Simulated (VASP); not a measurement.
# Te in VASP: settings compared

Te is run at these levels: PBE, r2SCAN; tasks: single point.

Everything below comes from runs of VASP 6.6.1. Logs are shortened: lines on timing, memory, paths and dates and some standing lists are left out, and cuts for length are marked.

## Step 1: The cell of the first run

Symmetry: R-3m, No. 166, trigonal system. The conventional cell has a = 4.612 Å, b = 4.612 Å, c = 5.073 Å, α = 90.00°, β = 90.00°, γ = 120.00°. Te (site symmetry -3m) has 12 Te at 3.15 to 4.30 Å within 4.4 Å.

## Step 2: Single point, PBE

INCAR

```
ALGO     = Normal         # electronic algorithm
EDIFF    = 1E-6           # SCF threshold, eV
ENCUT    = 520            # plane-wave cutoff, eV
GGA      = PE             # functional
ISIF     = 2              # what is computed and relaxed
ISMEAR   = 0              # smearing method
LASPH    = True           # aspherical terms in the spheres
LCHARG   = False          # write CHGCAR
LREAL    = False          # projectors in reciprocal space
LWAVE    = False          # write WAVECAR
NBANDS   = 9              # bands
NELM     = 80             # most SCF steps
PREC     = Accurate       # precision mode
SIGMA    = 0.025          # smearing width, eV
```

KPOINTS

```
k-points
0
Gamma
  7 7 7
```

POSCAR

```
Te
1.0
    2.3059043427      1.3313144930      1.6909537039
   -2.3059043427      1.3313144930      1.6909537039
    0.0000000000     -2.6626289860      1.6909537039
Te
1
Direct
    0.5000000000      0.5000000000      0.5000000000
```

Potentials or basis: VASP PAW PBE potentials, release 64 (Te).

Command:

```sh
cat potpaw_PBE.64/Te/POTCAR > POTCAR
mpirun -np 1 vasp_std > vasp.out
```

OUTCAR:

```text
EDIFF = 1E-6
   ENCUT = 520
   GGA = PE
   ISIF = 2
   ISMEAR = 0
   LASPH = True
   LREAL = False
   NELM = 80
   PREC = Accurate

 ion  position               nearest neighbor table
   1  0.500  0.500  0.500-

  LATTYP: Found a trigonal (rhomboedric) cell.
 ALAT       =     3.1541904739
 COS(alpha) =    -0.0688991668

  Lattice vectors:

 A1 = (   2.3059043427,   1.3313144930,   1.6909537039)
 A2 = (  -2.3059043427,   1.3313144930,   1.6909537039)
 A3 = (   0.0000000000,  -2.6626289860,   1.6909537039)

Analysis of symmetry for initial positions (statically):
=====================================================================
 Subroutine PRICEL returns:
 Original cell was already a primitive cell.

 Routine SETGRP: Setting up the symmetry group for a
 trigonal (rhombohedral) supercell.

 Subroutine GETGRP returns: Found 12 space group operations
 (whereof 12 operations were pure point group operations)
 out of a pool of 12 trial point group operations.

The static configuration has the point symmetry D_3d.

Analysis of symmetry for dynamics (positions and initial velocities):
=====================================================================
 Subroutine PRICEL returns:
 Original cell was already a primitive cell.

 Routine SETGRP: Setting up the symmetry group for a
 trigonal (rhombohedral) supercell.

 Subroutine GETGRP returns: Found 12 space group operations
 (whereof 12 operations were pure point group operations)
 out of a pool of 12 trial point group operations.

The dynamic configuration has the point symmetry D_3d.

 Subroutine INISYM returns: Found 12 space group operations
 (whereof 12 operations are pure point group operations),
 and found     1 'primitive' translations

----------------------------------------------------------------------------------------

                                     Primitive cell

  volume of cell :      31.1462

  direct lattice vectors                    reciprocal lattice vectors
     2.305904343  1.331314493  1.690953704     0.216834667  0.125189553  0.197127415
    -2.305904343  1.331314493  1.690953704    -0.216834667  0.125189553  0.197127415
     0.000000000 -2.662628986  1.690953704     0.000000000 -0.250379107  0.197127415

  length of vectors
     3.154190474  3.154190474  3.154190474     0.318667405  0.318667405  0.318667405

  position of ions in fractional coordinates (direct lattice)
     0.500000000  0.500000000  0.500000000

  ion indices of the primitive-cell ions
   primitive index   ion index
                 1           1

----------------------------------------------------------------------------------------

 KPOINTS: k-points

Automatic generation of k-mesh.
 Grid dimensions read from file:
 generate k-points for:    7    7    7

 Generating k-lattice:

  Cartesian coordinates                     Fractional coordinates (reciprocal lattice)
     0.030976381  0.017884222  0.028161059     0.142857143  0.000000000  0.000000000
    -0.030976381  0.017884222  0.028161059     0.000000000  0.142857143  0.000000000
     0.000000000 -0.035768444  0.028161059     0.000000000  0.000000000  0.142857143

  Length of vectors
     0.045523915  0.045523915  0.045523915

  Shift w.r.t. Gamma in fractional coordinates (k-lattice)
     0.000000000  0.000000000  0.000000000

 Subroutine IBZKPT returns following result:
 ===========================================

 Found     44 irreducible k-points:

 Following reciprocal coordinates:
            Coordinates               Weight
  0.000000  0.000000  0.000000      1.000000
  0.142857 -0.000000  0.000000      6.000000
  0.285714 -0.000000  0.000000      6.000000
  0.428571  0.000000  0.000000      6.000000
  0.142857  0.142857  0.000000      6.000000
  0.285714  0.142857  0.000000     12.000000
[... 16 lines left out ...]
  0.285714  0.285714  0.142857      6.000000
  0.428571  0.285714  0.142857     12.000000
 [... further k-points ...]
   k-points           NKPTS =     44   k-points in BZ     NKDIM =     44   number of bands    NBANDS=      9
   number of dos      NEDOS =    301   number of ions     NIONS =      1
   total plane-waves  NPLWV =  13824
   dimension x,y,z NGX =    24 NGY =   24 NGZ =   24
   dimension x,y,z NGXF=    48 NGYF=   48 NGZF=   48
   ions per type =               1
   NGX,Y,Z   is equivalent  to a cutoff of  12.65, 12.65, 12.65 a.u.
   NGXF,Y,Z  is equivalent  to a cutoff of  25.30, 25.30, 25.30 a.u.
 SYSTEM =  unknown system
   PREC   = accura    normal or accurate (medium, high low for compatibility)
   ISTART =      0    job   : 0-new  1-cont  2-samecut
   ICHARG =      2    charge: 1-file 2-atom 10-const
   ISPIN  =      1    spin polarized calculation?
   LNONCOLLINEAR =      F non collinear calculations
   LSORBIT =      F    spin-orbit coupling
   LASPH  =      T    aspherical Exc in radial PAW
   ENCUT  =  520.0 eV  38.22 Ry    6.18 a.u.   5.86  5.86  5.86*2*pi/ulx,y,z
   NELM   =     80;   NELMIN=  2; NELMDL= -5     # of ELM steps
   EDIFF  = 0.1E-05   stopping-criterion for ELM
   LREAL  =      F    real-space projection
   EDIFFG = 0.1E-04   stopping-criterion for IOM
   NSW    =      0    number of steps for IOM
   IBRION =     -1    ionic relax: 0-MD 1-quasi-New 2-CG
   NFREE  =      0    steps in history (QN), initial steepest desc. (CG)
   ISIF   =      2    stress and relaxation
   ISYM   =      2    0-nonsym 1-usesym 2-fastsym
   POTIM  = 0.5000    time-step for ionic-motion
   TEBEG  =    0.0;   TEEND  =   0.0 temperature during run
   PSTRESS=    0.0 pullay stress
   NELECT =       6.0000    total number of electrons
   NUPDOWN=      -1.0000    fix difference up-down
   EMIN   =  10.00;   EMAX   =-10.00  energy-range for DOS
   EFERMI =   0.00;   METHOD = LEGACY
   ISMEAR =     0;   SIGMA  =   0.03  broadening in eV -4-tet -1-fermi 0-gaus
   EFERMI_NEDOS =   21; number of points for ismear=-14 and -15
   IALGO  =     38    algorithm
   IMIX   =      4    mixing-type and parameters
     AMIX     =   0.40;   BMIX     =  1.00
     AMIX_MAG =   1.60;   BMIX_MAG =  1.00
  volume/ion in A,a.u.               =      31.15       210.18
  Fermi-wavevector in a.u.,A,eV,Ry     =   0.945490  1.786717 12.162947  0.893951
  Thomas-Fermi vector in A             =   2.073397
   LORBIT       =      0    0 simple, 1 ext, 2 COOP (PROOUT), +10 PAW based schemes
   GGA     = PE    functional components
   LHFCALC =     F    Hartree Fock is set to
   AEXX    =    0.0000 exact exchange contribution
   IVDW    =     0    specifies the selected vdW correction
   LEPSILON=     F    determine dielectric tensor
   LRPA    =     F    only Hartree local field effects (RPA)
 non-spin polarized calculation
 Gauss-broadening in eV      SIGMA  =   0.03
  energy-cutoff  :      520.00
  volume of cell :       31.15
 maximum number of plane-waves:       850
   NGX = 11   NGY = 11   NGZ = 11

 number of electron       5.9999999 magnetization

 Free energy of the ion-electron system (eV)
  ---------------------------------------------------
  ext. energy  EPLUGINS =         0.00000000
  ---------------------------------------------------
  free energy    TOTEN  =        -3.05222820 eV

  energy without entropy =       -3.05164173  energy(sigma->0) =       -3.05193496

 E-fermi :   7.2467     XC(G=0):  -9.5089

 val. band max:        7.2415010560   @ k =  -0.2857   0.1429   0.0000
 cond. band min:       7.2698587153   @ k =  -0.2857   0.1429   0.1429
 fundamental gap:      0.0283576593
 Fermi energy:         7.2467324032

 k-point     1 :       0.0000    0.0000    0.0000
  band No.  band energies     occupation
      1      -6.8919      2.00000
      2       8.0392      0.00000
      3       8.5228      0.00000
      4       8.5228      0.00000
      5      13.1438      0.00000
      6      13.1438      0.00000
      7      13.7988      0.00000
      8      23.9081      0.00000
      9      24.0926      0.00000

 k-point     2 :       0.1429   -0.0000    0.0000
  band No.  band energies     occupation
      1      -6.6391      2.00000
      2       6.1101      2.00000
      3       8.4205      0.00000
      4       8.7308      0.00000
      5      13.3805      0.00000
      6      13.8295      0.00000
      7      16.0949      0.00000
      8      21.1939      0.00000
      9      21.2932      0.00000

 k-point     3 :       0.2857   -0.0000    0.0000
  band No.  band energies     occupation
      1      -5.9475      2.00000
      2       3.1066      2.00000
      3       8.9373      0.00000
      4       9.2639      0.00000
      5      14.0176      0.00000
      6      14.6806      0.00000
      7      18.3998      0.00000
      8      19.0377      0.00000
      9      20.4673      0.00000

 k-point     4 :       0.4286    0.0000    0.0000
  band No.  band energies     occupation
      1      -5.1649      2.00000
      2       1.0746      2.00000
      3       9.4535      0.00000
      4       9.7912      0.00000
      5      14.6612      0.00000
      6      15.8577      0.00000
      7      17.1715      0.00000
      8      18.0957      0.00000
      9      18.9640      0.00000
[... 205 lines left out ...]
 k-point    22 :      -0.1429    0.1429    0.1429
  band No.  band energies     occupation
      1      -6.1599      2.00000
      2       6.4350      2.00000
      3       6.6009      2.00000
      4       7.0580      2.00000
      5      15.8232      0.00000
      6      16.2052      0.00000
      7      16.3245      0.00000
      8      18.3915      0.00000
      9      19.0543      0.00000

 k-point    23 :       0.2857    0.2857    0.1429
  band No.  band energies     occupation
      1      -4.5911      2.00000
      2       3.7880      2.00000
      3       4.0161      2.00000
      4       7.3355      0.00000
      5      13.9042      0.00000
      6      16.9432      0.00000
      7      17.8464      0.00000
      8      19.3673      0.00000
      9      22.1987      0.00000

 k-point    24 :       0.4286    0.2857    0.1429
  band No.  band energies     occupation
      1      -3.8526      2.00000
      2       2.0772      2.00000
      3       4.6562      2.00000
      4       8.0527      0.00000
      5      11.7747      0.00000
      6      15.3545      0.00000
      7      18.0809      0.00000
      8      19.8153      0.00000
      9      22.9869      0.00000

 [... further k-points ...]

------------------------ aborting loop because EDIFF is reached ----------------------------------------

  FORCE on cell =-STRESS in cart. coord.  units (eV):
  Direction    XX          YY          ZZ          XY          YZ          ZX
  --------------------------------------------------------------------------------------
  -------------------------------------------------------------------------------------
  Total        0.3629341      0.3629341      0.5486834      0.0000000      0.0000000      0.0000000
  in kB       18.6695314     18.6695314     28.2245812      0.0000000      0.0000000      0.0000000
  external PRESSURE =      21.8545480 kB  Pullay stress =       0.0000000 kB

 VOLUME and BASIS-vectors are now :
 -----------------------------------------------------------------------------
  energy-cutoff  :      520.00
  volume of cell :       31.15
      direct lattice vectors                 reciprocal lattice vectors
     2.305904343  1.331314493  1.690953704     0.216834667  0.125189553  0.197127415
    -2.305904343  1.331314493  1.690953704    -0.216834667  0.125189553  0.197127415
     0.000000000 -2.662628986  1.690953704     0.000000000 -0.250379107  0.197127415

 POSITION                                       TOTAL-FORCE (eV/Angst)
 -----------------------------------------------------------------------------------
      0.00000      0.00000      2.53643         0.000000      0.000000     -0.000000
 -----------------------------------------------------------------------------------
    total drift:                                0.000000      0.000000     -0.000000

  FREE ENERGIE OF THE ION-ELECTRON SYSTEM (eV)
  ---------------------------------------------------
  free  energy   TOTEN  =        -3.0522281955 eV

  energy  without entropy=       -3.0516417322  energy(sigma->0) =       -3.05193496
```

It took 3.1 s on 1 thread of AMD EPYC 9R45 (Zen 5), shared host; peak memory 0.11 GiB.

Results:

```
Free energy            : -3.0522 eV
Pressure               : 2.2 GPa
Band gap on the k mesh : zero (bands 3 and 4 overlap by 4.88 eV)
```

Levels at points of the mesh, in eV from the Fermi level:
| k point | band 1 | band 2 | band 3 | band 4 | band 5 | band 6 |
| --- | --- | --- | --- | --- | --- | --- |
| (0.00, 0.00, 0.00) | -14.14 | 0.79 | 1.28 | 1.28 | 5.90 | 5.90 |

Caveat: spin-orbit coupling is left out, which moves the levels of the heavy elements.

[end of part 1 of 2]

The gap in the log of VASP goes by the Fermi energy; the results here count the filled bands.